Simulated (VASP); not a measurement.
# Si (C2/m) in VASP: single point with PBE

Aim: the single point of Si with PBE.

All numbers are computed with VASP 6.6.1; they aren't measurements. Logs are shortened: lines on timing, memory, paths and dates and some standing lists are left out, and cuts for length are marked.

### Step 1. The cell of the first run

Symmetry: C2/m, No. 12, monoclinic system. Conventional cell: a = 13.829 Å, b = 3.846 Å, c = 6.333 Å, α = 90.00°, β = 96.77°, γ = 90.00°. Within 3.1 Å of Si (site symmetry m) lie 4 Si at 2.34 to 2.38 Å. Si (site symmetry m) has 4 Si at 2.38 to 2.41 Å within 3.1 Å. Within 3.1 Å of Si (site symmetry m) lie 4 Si at 2.32 to 2.34 Å. Within 3.1 Å of Si (site symmetry m) lie 4 Si at 2.32 to 2.41 Å.

### Step 2. Single point, PBE

Input file INCAR:

```
SYSTEM = Si
  PREC = Accurate
  ENCUT = 520
  EDIFF = 1E-6
  ISMEAR = 0
  SIGMA = 0.05
  LREAL = Auto
  LASPH = .TRUE.
  NELM = 60
  ALGO = Normal
  ISIF = 2
  LWAVE = .FALSE.
  LCHARG = .FALSE.
  GGA = PE
  NBANDS = 86
```

Input file KPOINTS:

```
Automatic mesh
0
G
  2 2 1
  0 0 0
```

Input file POSCAR:

```
Si
1.0
   -0.0000010000     -7.6918610000      0.0000000000
    6.1674000000      1.9229650000      6.2888140000
   -7.6611310000      1.9229650000      6.2888140000
Si
32
Direct
    0.2184910000      0.4925120000      0.3814520000
    0.4684910000      0.9925120000      0.8814520000
    0.7184910000      0.4925120000      0.3814520000
    0.9684910000      0.9925120000      0.8814520000
    0.0315090000      0.0074880000      0.1185480000
    0.2815090000      0.5074880000      0.6185480000
    0.5315090000      0.0074880000      0.1185480000
    0.7815090000      0.5074880000      0.6185480000
    0.1633490000      0.8856980000      0.7676980000
    0.6633490000      0.8856980000      0.7676980000
    0.4133490000      0.3856980000      0.2676980000
    0.9133490000      0.3856980000      0.2676980000
    0.0866510000      0.6143020000      0.7323020000
    0.5866510000      0.6143020000      0.7323020000
    0.3366510000      0.1143020000      0.2323020000
    0.8366510000      0.1143020000      0.2323020000
    0.0143270000      0.2413970000      0.8159110000
    0.5143270000      0.2413970000      0.8159110000
    0.2643270000      0.7413970000      0.3159110000
    0.7643270000      0.7413970000      0.3159110000
    0.2356730000      0.2586030000      0.6840890000
    0.7356730000      0.2586030000      0.6840890000
    0.4856730000      0.7586030000      0.1840890000
    0.9856730000      0.7586030000      0.1840890000
    0.1463940000      0.0198980000      0.5656790000
    0.6463940000      0.0198980000      0.5656790000
    0.3963940000      0.5198980000      0.0656790000
    0.8963940000      0.5198980000      0.0656790000
    0.1036060000      0.4801020000      0.9343210000
    0.6036060000      0.4801020000      0.9343210000
    0.3536060000      0.9801020000      0.4343210000
    0.8536060000      0.9801020000      0.4343210000
```

Potentials or basis: VASP PAW PBE potentials, release 64 (Si).

Started as:

```bash
$ cat potpaw_PBE.64/Si/POTCAR > POTCAR
$ mpirun -np 1 vasp_std > vasp.out
```

OUTCAR:

```text
SYSTEM = Si
   PREC = Accurate
   ENCUT = 520
   EDIFF = 1E-6
   ISMEAR = 0
   LREAL = Auto
   LASPH = .TRUE.
   NELM = 60
   ISIF = 2
   GGA = PE

 ion  position               nearest neighbor table
   1  0.218  0.493  0.381-  19 2.34   6 2.34  11 2.38  12 2.38
   2  0.468  0.993  0.881-  18 2.34   7 2.34  10 2.38   9 2.38
   3  0.718  0.493  0.381-  20 2.34   8 2.34  12 2.38  11 2.38
   4  0.968  0.993  0.881-  17 2.34   5 2.34   9 2.38  10 2.38
   5  0.032  0.007  0.119-  24 2.34   4 2.34  16 2.38  15 2.38
   6  0.282  0.507  0.619-  21 2.34   1 2.34  13 2.38  14 2.38
[... 24 lines left out ...]
  31  0.354  0.980  0.434-  19 2.32  26 2.33  25 2.33  15 2.41
  32  0.854  0.980  0.434-  20 2.32  25 2.33  26 2.33  16 2.41

  LATTYP: Found a triclinic cell.
 ALAT       =     7.6918610000
 B/A-ratio  =     2.6892627355
 C/A-ratio  =     1.3688884575
 COS(alpha) =     0.0158905496
 COS(beta)  =     0.5478897306
 COS(gamma) =     0.7436983406

  Lattice vectors:

 A1 = (   0.0000010000,   7.6918610000,   0.0000000000)
 A2 = (  13.8285330000,  15.3837220000,   0.0000000000)
 A3 = (  -6.1673990000,   5.7688960000,  -6.2888140000)

Analysis of symmetry for initial positions (statically):
=====================================================================
 Subroutine PRICEL returns following result:

  LATTYP: Found a base centered monoclinic cell.
 ALAT       =    13.8285310000
 B/A-ratio  =     0.2781156220
 C/A-ratio  =     0.4579667914
 COS(beta)  =    -0.1179322296

  Lattice vectors:

 A1 = (   6.9142652500,  -1.9229652500,   0.0000000000)
 A2 = (   6.9142657500,   1.9229652500,   0.0000000000)
 A3 = (  -0.7468657500,  -0.0000002500,   6.2888140000)

   4 primitive cells build up your supercell.

 Routine SETGRP: Setting up the symmetry group for a
 triclinic supercell.

 Subroutine GETGRP returns: Found  2 space group operations
 (whereof  2 operations were pure point group operations)
 out of a pool of  2 trial point group operations.

The static configuration has the point symmetry S_2 .

Analysis of symmetry for dynamics (positions and initial velocities):
=====================================================================
 Subroutine PRICEL returns following result:

  LATTYP: Found a base centered monoclinic cell.
 ALAT       =    13.8285310000
 B/A-ratio  =     0.2781156220
[... 111 lines left out ...]
   EDIFFG = 0.1E-04   stopping-criterion for IOM
   NSW    =      0    number of steps for IOM
   IBRION =     -1    ionic relax: 0-MD 1-quasi-New 2-CG
   NFREE  =      0    steps in history (QN), initial steepest desc. (CG)
   ISIF   =      2    stress and relaxation
   ISYM   =      2    0-nonsym 1-usesym 2-fastsym
   POTIM  = 0.5000    time-step for ionic-motion
   TEBEG  =    0.0;   TEEND  =   0.0 temperature during run
   PSTRESS=    0.0 pullay stress
   NELECT =     128.0000    total number of electrons
   NUPDOWN=      -1.0000    fix difference up-down
   EMIN   =  10.00;   EMAX   =-10.00  energy-range for DOS
   EFERMI =   0.00;   METHOD = LEGACY
   ISMEAR =     0;   SIGMA  =   0.05  broadening in eV -4-tet -1-fermi 0-gaus
   EFERMI_NEDOS =   21; number of points for ismear=-14 and -15
   IALGO  =     38    algorithm
   IMIX   =      4    mixing-type and parameters
     AMIX     =   0.40;   BMIX     =  1.00
     AMIX_MAG =   1.60;   BMIX_MAG =  1.00
  volume/ion in A,a.u.               =      20.90       141.07
  Fermi-wavevector in a.u.,A,eV,Ry     =   0.943379  1.782727 12.108687  0.889963
  Thomas-Fermi vector in A             =   2.071080
   LORBIT       =      0    0 simple, 1 ext, 2 COOP (PROOUT), +10 PAW based schemes
   GGA     = PE    functional components
   LHFCALC =     F    Hartree Fock is set to
   AEXX    =    0.0000 exact exchange contribution
   IVDW    =     0    specifies the selected vdW correction
   LEPSILON=     F    determine dielectric tensor
   LRPA    =     F    only Hartree local field effects (RPA)
 non-spin polarized calculation
 Gauss-broadening in eV      SIGMA  =   0.05
  energy-cutoff  :      520.00
  volume of cell :      668.92
 maximum number of plane-waves:     18045
 NGX is ok and might be reduce to    60

 number of electron     128.0000004 magnetization

 Free energy of the ion-electron system (eV)
  ---------------------------------------------------
  ext. energy  EPLUGINS =         0.00000000
  ---------------------------------------------------
  free energy    TOTEN  =      -170.56683930 eV

  energy without entropy =     -170.56682810  energy(sigma->0) =     -170.56683370

 E-fermi :   5.7434     XC(G=0):  -9.1508

 val. band max:        5.6097857062   @ k =   0.0000   0.0000   0.0000
 cond. band min:       5.8769562361   @ k =   0.0000   0.0000   0.0000
 fundamental gap:      0.2671705299
 Fermi energy:         5.7433709711

 k-point     1 :       0.0000    0.0000    0.0000
  band No.  band energies     occupation
      1      -6.5718      2.00000
      2      -5.7671      2.00000
      3      -5.3845      2.00000
      4      -4.6321      2.00000
      5      -4.4186      2.00000
      6      -4.4186      2.00000
[... 305 lines left out ...]
     75       7.9389      0.00000
     76       7.9389      0.00000
 [bands above 76 left out]

------------------------ aborting loop because EDIFF is reached ----------------------------------------

  FORCE on cell =-STRESS in cart. coord.  units (eV):
  Direction    XX          YY          ZZ          XY          YZ          ZX
  --------------------------------------------------------------------------------------
  -------------------------------------------------------------------------------------
  Total        0.7197649     11.9200430      3.1479394     -0.9386378      1.5213916      2.8585446
  in kB        1.7239513     28.5503987      7.5398155     -2.2481867      3.6439748      6.8466691
  external PRESSURE =      12.6047218 kB  Pullay stress =       0.0000000 kB

 VOLUME and BASIS-vectors are now :
 -----------------------------------------------------------------------------
  energy-cutoff  :      520.00
  volume of cell :      668.92
      direct lattice vectors                 reciprocal lattice vectors
    -0.000001000 -7.691861000  0.000000000     0.000000000 -0.130007550  0.039753118
     6.167400000  1.922965000  6.288814000     0.072314261 -0.000000009  0.088094360
    -7.661131000  1.922965000  6.288814000    -0.072314261  0.000000009  0.070918134

 POSITION                                       TOTAL-FORCE (eV/Angst)
 -----------------------------------------------------------------------------------
      0.11516     -0.00000      5.49620        -0.059801      0.035530      0.050797
     -0.63170     -0.00000     11.78501        -0.059801      0.035530      0.050797
      0.11516     -3.84593      5.49620        -0.059801      0.035530      0.050797
     -0.63170     -3.84593     11.78501        -0.059801      0.035530      0.050797
     -0.86203     -0.00000      0.79262         0.059801     -0.035530     -0.050797
     -1.60890     -0.00000      7.08143         0.059801     -0.035530     -0.050797
[... 24 lines left out ...]
      2.71729     -0.00000      8.89504         0.087801     -0.027416     -0.032780
      2.71729     -3.84593      8.89504         0.087801     -0.027416     -0.032780
 -----------------------------------------------------------------------------------
    total drift:                                0.000000     -0.000000      0.000000

  FREE ENERGIE OF THE ION-ELECTRON SYSTEM (eV)
  ---------------------------------------------------
  free  energy   TOTEN  =      -170.5668393026 eV

  energy  without entropy=     -170.5668280988  energy(sigma->0) =     -170.56683370
```

It took 3.6 min on 1 thread of Intel Xeon 6975P-C (Granite Rapids), shared host; peak memory 0.68 GiB.

Results:

- Free energy: -170.5668 eV
- Pressure: 1.3 GPa
- Largest force: 0.098 eV/Å
- Band gap on the k mesh: 0.27 eV

Forces in eV/Å, atoms in the order of the input:
```
Si  -0.060  0.036  0.051
Si  -0.060  0.036  0.051
Si  -0.060  0.036  0.051
Si  -0.060  0.036  0.051
Si   0.060 -0.036 -0.051
Si   0.060 -0.036 -0.051
Si   0.060 -0.036 -0.051
Si   0.060 -0.036 -0.051
Si   0.027 -0.026 -0.061
Si   0.027 -0.026 -0.061
Si   0.027 -0.026 -0.061
Si   0.027 -0.026 -0.061
Si  -0.027  0.026  0.061
Si  -0.027  0.026  0.061
Si  -0.027  0.026  0.061
Si  -0.027  0.026  0.061
Si   0.017  0.036 -0.043
Si   0.017  0.036 -0.043
Si   0.017  0.036 -0.043
Si   0.017  0.036 -0.043
Si  -0.017 -0.036  0.043
Si  -0.017 -0.036  0.043
Si  -0.017 -0.036  0.043
Si  -0.017 -0.036  0.043
Si  -0.088  0.027  0.033
Si  -0.088  0.027  0.033
Si  -0.088  0.027  0.033
Si  -0.088  0.027  0.033
Si   0.088 -0.027 -0.033
Si   0.088 -0.027 -0.033
Si   0.088 -0.027 -0.033
Si   0.088 -0.027 -0.033
```

Stress tensor (GPa, compression positive):
```
 0.17 -0.22  0.68
-0.22  2.86  0.36
 0.68  0.36  0.75
```

Levels at points of the mesh, in eV from the valence-band top:
| k point | band 60 | band 61 | band 62 | band 63 | band 64 | band 65 | band 66 | band 67 | band 68 | band 69 |
| --- | --- | --- | --- | --- | --- | --- | --- | --- | --- | --- |
| (0.00, 0.00, 0.00) | -0.90 | -0.79 | -0.76 | -0.37 | 0.00 | 0.27 | 0.52 | 0.73 | 0.73 | 1.23 |
| (0.50, 0.00, 0.00) | -1.58 | -1.47 | -1.47 | -0.80 | -0.80 | 1.21 | 1.21 | 1.82 | 1.82 | 1.91 |
| (0.00, 0.50, 0.00) | -1.03 | -1.02 | -1.02 | -0.94 | -0.94 | 0.58 | 0.58 | 0.81 | 0.98 | 1.26 |
| (0.50, 0.50, 0.00) | -1.45 | -1.29 | -1.29 | -1.15 | -1.15 | 1.31 | 1.31 | 1.57 | 1.57 | 1.86 |

Caveat: the k points lie up to 0.64 Å⁻¹ apart. A k mesh can miss the band edges.
